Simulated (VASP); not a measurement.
# Mg16O in VASP: further runs, part 2 of 2

VASP 6.6.1. Earlier steps stand in the parts before.

**4. Single point, PBE**

The input, INCAR:

```
SYSTEM = Mg16O
  PREC = Accurate
  ENCUT = 520
  EDIFF = 1E-6
  ISMEAR = 0
  SIGMA = 0.1
  LREAL = Auto
  LASPH = .True.
  NELM = 100
  ALGO = Normal
  ISIF = 2
  LWAVE = .False.
  LCHARG = .False.
  LDIPOL = .True.
  IDIPOL = 3
  DIPOL = 0.5 0.5 0.332
  GGA = PE
  NBANDS = 33
```

The input, KPOINTS:

```
Automatic mesh
0
Gamma
  6 6 1
  0 0 0
```

The input, POSCAR:

```
Mg16O
1.0
    6.4201385705      0.0000000000      0.0000000000
   -3.2100692852      5.5600030979      0.0000000000
    0.0000000000      0.0000000000     24.7147783802
Mg O
16 1
Direct
    0.3333333333      0.1666666667      0.1618464847
    0.3333333333      0.6666666667      0.1618464847
    0.8333333333      0.1666666667      0.1618464847
    0.8333333333      0.6666666667      0.1618464847
    0.1666666667      0.3333333333      0.2657906286
    0.1666666667      0.8333333333      0.2657906286
    0.6666666667      0.3333333333      0.2657906286
    0.6666666667      0.8333333333      0.2657906286
    0.3333333333      0.1666666667      0.3682830748
    0.3333333333      0.6666666667      0.3682830748
    0.8333333333      0.1666666667      0.3682830748
    0.8333333333      0.6666666667      0.3682830748
    0.1666666667      0.3333333333      0.4739989249
    0.1666666667      0.8333333333      0.4739989249
    0.6666666667      0.3333333333      0.4739989249
    0.6666666667      0.8333333333      0.4739989249
    0.5555555556     -0.0555555556      0.5642283401
```

Potentials or basis: VASP PAW PBE potentials, release 64 (Mg, O).

Command:

```bash
$ cat potpaw_PBE.64/Mg/POTCAR potpaw_PBE.64/O/POTCAR > POTCAR
$ mpirun -np 1 vasp_std > vasp.out
```

OUTCAR:

```text
SYSTEM = Mg16O
   PREC = Accurate
   ENCUT = 520
   EDIFF = 1E-6
   ISMEAR = 0
   LREAL = Auto
   LASPH = .True.
   NELM = 100
   ISIF = 2
   GGA = PE

 ion  position               nearest neighbor table
   1  0.333  0.167  0.162-   5 3.17   7 3.17   6 3.17   3 3.21   3 3.21   2 3.21   2 3.21   4 3.21
                             4 3.21
   2  0.333  0.667  0.162-   6 3.17   8 3.17   5 3.17   4 3.21   4 3.21   1 3.21   1 3.21   3 3.21
                             3 3.21
   3  0.833  0.167  0.162-   7 3.17   5 3.17   8 3.17   1 3.21   1 3.21   4 3.21   4 3.21   2 3.21
                             2 3.21
   4  0.833  0.667  0.162-   8 3.17   6 3.17   7 3.17   2 3.21   2 3.21   3 3.21   3 3.21   1 3.21
                             1 3.21
   5  0.167  0.333  0.266-   9 3.14  11 3.14  10 3.14   1 3.17   3 3.17   2 3.17   7 3.21   7 3.21
                             6 3.21   6 3.21   8 3.21   8 3.21
   6  0.167  0.833  0.266-  10 3.14  12 3.14   9 3.14   2 3.17   4 3.17   1 3.17   8 3.21   8 3.21
                             5 3.21   5 3.21   7 3.21   7 3.21
   7  0.667  0.333  0.266-  11 3.14   9 3.14  12 3.14   3 3.17   1 3.17   4 3.17   5 3.21   5 3.21
                             8 3.21   8 3.21   6 3.21   6 3.21
   8  0.667  0.833  0.266-  12 3.14  10 3.14  11 3.14   4 3.17   2 3.17   3 3.17   6 3.21   6 3.21
                             7 3.21   7 3.21   5 3.21   5 3.21
   9  0.333  0.167  0.368-   5 3.14   7 3.14   6 3.14  13 3.20  15 3.20  14 3.20  11 3.21  11 3.21
                            10 3.21  10 3.21  12 3.21  12 3.21
  10  0.333  0.667  0.368-   6 3.14   8 3.14   5 3.14  14 3.20  16 3.20  13 3.20  12 3.21  12 3.21
                             9 3.21   9 3.21  11 3.21  11 3.21
  11  0.833  0.167  0.368-   7 3.14   5 3.14   8 3.14  15 3.20  13 3.20  16 3.20   9 3.21   9 3.21
                            12 3.21  12 3.21  10 3.21  10 3.21
  12  0.833  0.667  0.368-   8 3.14   6 3.14   7 3.14  16 3.20  14 3.20  15 3.20  10 3.21  10 3.21
                            11 3.21  11 3.21   9 3.21   9 3.21
  13  0.167  0.333  0.474-   9 3.20  11 3.20  10 3.20  15 3.21  15 3.21  14 3.21  14 3.21  16 3.21
                            16 3.21
  14  0.167  0.833  0.474-  10 3.20  12 3.20   9 3.20  16 3.21  16 3.21  13 3.21  13 3.21  15 3.21
                            15 3.21
  15  0.667  0.333  0.474-  11 3.20   9 3.20  12 3.20  13 3.21  13 3.21  16 3.21  16 3.21  14 3.21
                            14 3.21
[... 203 lines left out ...]

 Free energy of the ion-electron system (eV)
  ---------------------------------------------------
  ext. energy  EPLUGINS =         0.00000000
  ---------------------------------------------------
  free energy    TOTEN  =       -25.95670930 eV

  energy without entropy =      -25.91205837  energy(sigma->0) =      -25.93438384

 E-fermi :  -1.7420     XC(G=0):  -4.3327

 val. band max:       -1.7695432396   @ k =   0.3333   0.0000   0.0000
 cond. band min:      -1.7363491816   @ k =  -0.3333   0.3333   0.0000
 fundamental gap:      0.0331940580
 Fermi energy:        -1.7419737724

 k-point     1 :       0.0000    0.0000    0.0000
  band No.  band energies     occupation
      1     -16.7390      2.00000
      2      -8.3910      2.00000
      3      -7.5299      2.00000
      4      -6.2010      2.00000
      5      -4.3358      2.00000
      6      -3.6662      2.00000
[... 431 lines left out ...]
     30       1.2549      0.00000
     31       1.4095      0.00000
 [bands above 31 left out]

------------------------ aborting loop because EDIFF is reached ----------------------------------------

 vacuum level on the upper side and lower side of the slab       (xc-potential included)         1.379        -1.394

  FORCE on cell =-STRESS in cart. coord.  units (eV):
  Direction    XX          YY          ZZ          XY          YZ          ZX
  --------------------------------------------------------------------------------------
  -------------------------------------------------------------------------------------
  Total       -4.6820088     -4.4483545     -6.5082467      0.2023505     -0.1020319      0.1767245
  in kB       -8.5028917     -8.0785574    -11.8194818      0.3674843     -0.1852979      0.3209454
  external PRESSURE =      -9.4669770 kB  Pullay stress =       0.0000000 kB

 VOLUME and BASIS-vectors are now :
 -----------------------------------------------------------------------------
  energy-cutoff  :      520.00
  volume of cell :      882.22
      direct lattice vectors                 reciprocal lattice vectors
     6.420138570  0.000000000  0.000000000     0.155759878  0.089928007  0.000000000
    -3.210069285  5.560003098  0.000000000     0.000000000  0.179856015  0.000000000
     0.000000000  0.000000000 24.714778380     0.000000000  0.000000000  0.040461621

 POSITION                                       TOTAL-FORCE (eV/Angst)
 -----------------------------------------------------------------------------------
      1.60503      0.92667      4.00000         0.020203     -0.011664     -0.058830
     -0.00000      3.70667      4.00000        -0.005156      0.018162     -0.051295
      4.81510      0.92667      4.00000        -0.018306     -0.004615     -0.051295
      3.21007      3.70667      4.00000         0.002181     -0.001259     -0.070677
      0.00000      1.85333      6.56896         0.004993     -0.002883      0.000656
     -1.60503      4.63334      6.56896         0.011437      0.007283     -0.005344
[... 9 lines left out ...]
      1.60503      4.63334     11.71478        -0.597260      0.344828      1.740329
      0.53501      5.25111     13.94478         0.085877     -0.049581     -3.366399
 -----------------------------------------------------------------------------------
    total drift:                               -0.000201      0.000116      0.009782

  FREE ENERGIE OF THE ION-ELECTRON SYSTEM (eV)
  ---------------------------------------------------
  free  energy   TOTEN  =       -25.9567092971 eV

  energy  without entropy=      -25.9120583733  energy(sigma->0) =      -25.93438384

 vacuum level on the upper side and lower side of the slab         4.794         1.961
```

Wall time 8.1 min (1 thread of Intel Xeon 6975P-C (Granite Rapids), shared host); peak memory 0.93 GiB.

What came out:

| Item | Value |
| --- | --- |
| Free energy | -25.9567 eV |
| Largest force | 3.368 eV/Å |
| Band gap on the k mesh | zero (bands 19 and 20 overlap by 0.92 eV) |

Forces on the atoms (eV/Å):
```
Mg   0.020 -0.012 -0.059
Mg  -0.005  0.018 -0.051
Mg  -0.018 -0.005 -0.051
Mg   0.002 -0.001 -0.071
Mg   0.005 -0.003  0.001
Mg   0.011  0.007 -0.005
Mg  -0.001 -0.014 -0.005
Mg  -0.008  0.005 -0.016
Mg   0.015 -0.009  0.100
Mg   0.007  0.017  0.091
Mg  -0.011 -0.015  0.091
Mg  -0.017  0.010  0.086
Mg  -0.022  0.013  0.140
Mg   0.420  0.113  0.688
Mg   0.112 -0.421  0.688
Mg  -0.597  0.345  1.740
O    0.086 -0.050 -3.366
```

**5. Single point, PBE**

The input, INCAR:

```
PREC = Accurate ; ENCUT = 520
EDIFF = 1E-6 ; ISMEAR = 0
SIGMA = 0.1 ; LREAL = Auto
LASPH = T ; NELM = 100
ALGO = Normal ; ISIF = 2
LWAVE = F ; LCHARG = F
LDIPOL = T ; IDIPOL = 3
DIPOL = 0.5 0.5 0.334 ; GGA = PE
NBANDS = 33
```

The input, KPOINTS:

```
Automatic mesh
0
Gamma
  6 6 1
```

Changes to POSCAR since step 4:

```diff
@@ -24,2 +24,2 @@
     0.6666666667      0.8333333333      0.4739989249
-    0.5555555556     -0.0555555556      0.5642283401
+    0.5555555556     -0.0555555556      0.6006437991
```

Command:

```bash
$ cat potpaw_PBE.64/Mg/POTCAR potpaw_PBE.64/O/POTCAR > POTCAR
$ mpirun -np 1 vasp_std > vasp.out
```

Run time: 11 min. Hardware: 1 thread of Intel Xeon 6975P-C (Granite Rapids), shared host; peak memory 0.94 GiB.

It converged, with:

* Free energy: -23.6946 eV
* Largest force: 1.629 eV/Å
* Band gap on the k mesh: zero (bands 19 and 20 overlap by 0.51 eV)

Forces on the atoms (eV/Å):
```
Mg   0.020 -0.012 -0.074
Mg   0.005  0.025 -0.073
Mg  -0.019 -0.017 -0.073
Mg  -0.006  0.003 -0.087
Mg   0.002 -0.001 -0.025
Mg   0.011  0.007 -0.009
Mg  -0.001 -0.013 -0.009
Mg  -0.011  0.006 -0.002
Mg   0.007 -0.004  0.081
Mg   0.004  0.009  0.095
Mg  -0.005 -0.008  0.095
Mg  -0.006  0.003  0.055
Mg  -0.008  0.005  0.161
Mg   0.088  0.018  0.360
Mg   0.028 -0.085  0.360
Mg  -0.141  0.081  0.773
O    0.032 -0.019 -1.629
```

Levels at points of the mesh, in eV from the Fermi level:
```
           k point  band 16  band 17  band 18  band 19  band 20  band 21  band 22  band 23
(0.00, 0.00, 0.00)    -1.09    -1.09    -0.87    -0.20    -0.11    -0.09     0.23     0.23
(0.50, 0.00, 0.00)    -0.29    -0.13    -0.09     0.40     0.48     0.66     0.72     1.50
(0.50, 0.50, 0.00)    -0.29    -0.13    -0.09     0.40     0.49     0.66     0.70     1.50
```

**6. Single point, PBE**

The input, INCAR:

```
SYSTEM = Mg16O
PREC = Accurate
ENCUT = 520
EDIFF = 1E-6
ISMEAR = 0
SIGMA = 0.1
LREAL = Auto
LASPH = .TRUE.
NELM = 60
ALGO = Normal
ISIF = 2
LWAVE = .FALSE.
LCHARG = .FALSE.
LDIPOL = .TRUE.
IDIPOL = 3
DIPOL = 0.5 0.5 0.331
GGA = PE
NBANDS = 33
```

The input, KPOINTS:

```
regular mesh
0
G
  6 6 1
  0 0 0
```

Changes to POSCAR since step 5:

```diff
@@ -24,2 +24,2 @@
     0.6666666667      0.8333333333      0.4739989249
-    0.5555555556     -0.0555555556      0.6006437991
+    0.6111111111     -0.1111111111      0.5468298429
```

Potentials or basis: VASP PAW PBE potentials, release 64 (Mg, O).

Command:

```bash
$ cat potpaw_PBE.64/Mg/POTCAR potpaw_PBE.64/O/POTCAR > POTCAR
$ mpirun -np 1 vasp_std > vasp.out
```

OUTCAR:

```text
SYSTEM = Mg16O
   PREC = Accurate
   ENCUT = 520
   EDIFF = 1E-6
   ISMEAR = 0
   LREAL = Auto
   LASPH = .TRUE.
   NELM = 60
   ISIF = 2
   GGA = PE

 ion  position               nearest neighbor table
   1  0.333  0.167  0.162-   5 3.17   7 3.17   6 3.17   3 3.21   3 3.21   2 3.21   2 3.21   4 3.21
                             4 3.21
   2  0.333  0.667  0.162-   6 3.17   8 3.17   5 3.17   4 3.21   4 3.21   1 3.21   1 3.21   3 3.21
                             3 3.21
   3  0.833  0.167  0.162-   7 3.17   5 3.17   8 3.17   1 3.21   1 3.21   4 3.21   4 3.21   2 3.21
                             2 3.21
   4  0.833  0.667  0.162-   8 3.17   6 3.17   7 3.17   2 3.21   2 3.21   3 3.21   3 3.21   1 3.21
                             1 3.21
   5  0.167  0.333  0.266-   9 3.14  11 3.14  10 3.14   1 3.17   3 3.17   2 3.17   7 3.21   7 3.21
                             6 3.21   6 3.21   8 3.21   8 3.21
   6  0.167  0.833  0.266-  10 3.14  12 3.14   9 3.14   2 3.17   4 3.17   1 3.17   8 3.21   8 3.21
                             5 3.21   5 3.21   7 3.21   7 3.21
   7  0.667  0.333  0.266-  11 3.14   9 3.14  12 3.14   3 3.17   1 3.17   4 3.17   5 3.21   5 3.21
                             8 3.21   8 3.21   6 3.21   6 3.21
   8  0.667  0.833  0.266-  12 3.14  10 3.14  11 3.14   4 3.17   2 3.17   3 3.17   6 3.21   6 3.21
                             7 3.21   7 3.21   5 3.21   5 3.21
   9  0.333  0.167  0.368-   5 3.14   7 3.14   6 3.14  13 3.20  15 3.20  14 3.20  11 3.21  11 3.21
                            10 3.21  10 3.21  12 3.21  12 3.21
  10  0.333  0.667  0.368-   6 3.14   8 3.14   5 3.14  14 3.20  16 3.20  13 3.20  12 3.21  12 3.21
                             9 3.21   9 3.21  11 3.21  11 3.21
  11  0.833  0.167  0.368-   7 3.14   5 3.14   8 3.14  15 3.20  13 3.20  16 3.20   9 3.21   9 3.21
                            12 3.21  12 3.21  10 3.21  10 3.21
  12  0.833  0.667  0.368-   8 3.14   6 3.14   7 3.14  16 3.20  14 3.20  15 3.20  10 3.21  10 3.21
                            11 3.21  11 3.21   9 3.21   9 3.21
  13  0.167  0.333  0.474-   9 3.20  11 3.20  10 3.20  15 3.21  15 3.21  14 3.21  14 3.21  16 3.21
                            16 3.21
  14  0.167  0.833  0.474-  10 3.20  12 3.20   9 3.20  16 3.21  16 3.21  13 3.21  13 3.21  15 3.21
                            15 3.21
  15  0.667  0.333  0.474-  11 3.20   9 3.20  12 3.20  13 3.21  13 3.21  16 3.21  16 3.21  14 3.21
                            14 3.21
[... 203 lines left out ...]

 Free energy of the ion-electron system (eV)
  ---------------------------------------------------
  ext. energy  EPLUGINS =         0.00000000
  ---------------------------------------------------
  free energy    TOTEN  =       -27.24348965 eV

  energy without entropy =      -27.21048815  energy(sigma->0) =      -27.22698890

 E-fermi :  -1.6249     XC(G=0):  -4.2930

 val. band max:       -1.6664163218   @ k =   0.3333   0.0000   0.0000
 cond. band min:      -1.6126723549   @ k =  -0.3333   0.3333   0.0000
 fundamental gap:      0.0537439670
 Fermi energy:        -1.6249304785

 k-point     1 :       0.0000    0.0000    0.0000
  band No.  band energies     occupation
      1     -17.0479      2.00000
      2      -8.2617      2.00000
      3      -7.3850      2.00000
      4      -6.0444      2.00000
      5      -4.1763      2.00000
      6      -3.5553      2.00000
[... 431 lines left out ...]
     30       1.3564      0.00000
     31       1.6099      0.00000
 [bands above 31 left out]

------------------------ aborting loop because EDIFF is reached ----------------------------------------

 vacuum level on the upper side and lower side of the slab       (xc-potential included)         1.118        -1.127

  FORCE on cell =-STRESS in cart. coord.  units (eV):
  Direction    XX          YY          ZZ          XY          YZ          ZX
  --------------------------------------------------------------------------------------
  -------------------------------------------------------------------------------------
  Total       -4.3175029     -4.2909127     -1.9279531      0.0230278      0.5781979     -1.0014681
  in kB       -7.8409208     -7.7926309     -3.5013126      0.0418203      1.0500522     -1.8187438
  external PRESSURE =      -6.3782881 kB  Pullay stress =       0.0000000 kB

 VOLUME and BASIS-vectors are now :
 -----------------------------------------------------------------------------
  energy-cutoff  :      520.00
  volume of cell :      882.22
      direct lattice vectors                 reciprocal lattice vectors
     6.420138570  0.000000000  0.000000000     0.155759878  0.089928007  0.000000000
    -3.210069285  5.560003098  0.000000000     0.000000000  0.179856015  0.000000000
     0.000000000  0.000000000 24.714778380     0.000000000  0.000000000  0.040461621

 POSITION                                       TOTAL-FORCE (eV/Angst)
 -----------------------------------------------------------------------------------
      1.60503      0.92667      4.00000         0.017596     -0.010159     -0.069499
     -0.00000      3.70667      4.00000        -0.005885      0.012522     -0.051864
      4.81510      0.92667      4.00000        -0.013787     -0.001164     -0.051864
      3.21007      3.70667      4.00000         0.002439     -0.001408     -0.065042
      0.00000      1.85333      6.56896         0.005103     -0.002946     -0.000425
     -1.60503      4.63334      6.56896         0.010110      0.003222     -0.003661
[... 9 lines left out ...]
      1.60503      4.63334     11.71478        -0.011544      0.006665      0.674896
      1.07002      4.94222     13.51478        -0.517475      0.298764     -1.708049
 -----------------------------------------------------------------------------------
    total drift:                               -0.000291      0.000168      0.013644

  FREE ENERGIE OF THE ION-ELECTRON SYSTEM (eV)
  ---------------------------------------------------
  free  energy   TOTEN  =       -27.2434896528 eV

  energy  without entropy=      -27.2104881533  energy(sigma->0) =      -27.22698890

 vacuum level on the upper side and lower side of the slab         4.389         2.097
```

Run time: 7.9 min. Hardware: 1 thread of Intel Xeon 6975P-C (Granite Rapids), shared host; peak memory 0.93 GiB.

Results:

| Item | Value |
| --- | --- |
| Free energy | -27.2435 eV |
| Largest force | 1.810 eV/Å |
| Band gap on the k mesh | zero (bands 19 and 20 overlap by 1.05 eV) |

Forces in eV/Å, atoms in the order of the input:
```
Mg   0.018 -0.010 -0.069
Mg  -0.006  0.013 -0.052
Mg  -0.014 -0.001 -0.052
Mg   0.002 -0.001 -0.065
Mg   0.005 -0.003  0.000
Mg   0.010  0.003 -0.004
Mg   0.002 -0.010 -0.004
Mg  -0.005  0.003 -0.032
Mg   0.015 -0.008  0.123
Mg   0.014  0.009  0.066
Mg  -0.001 -0.017  0.066
Mg  -0.026  0.015  0.087
Mg  -0.022  0.013  0.180
Mg   0.364  0.011  0.395
Mg   0.173 -0.320  0.395
Mg  -0.012  0.007  0.675
O   -0.517  0.299 -1.708
```

**7. The runs side by side**

| cell | gap on the mesh (eV) | largest force (eV/Å) |
| --- | --- | --- |
| as given, atomic positions A | none | 1.62 |
| as given, atomic positions B | none | 2.33 |
| as given, atomic positions C | none | 3.37 |
| as given, atomic positions D | none | 1.63 |
| as given, atomic positions E | none | 1.81 |

Alike in all rows: task single point; level PBE; potentials or basis VASP PAW PBE potentials, release 64 (Mg, O); no spin polarisation; k mesh 6 × 6 × 1; cutoff (eV) 520; smearing gaussian 0.1 eV.

Absolute energies hang on the potentials; compare differences alone.

The gap in the log of VASP goes by the Fermi energy; the results here count the filled bands.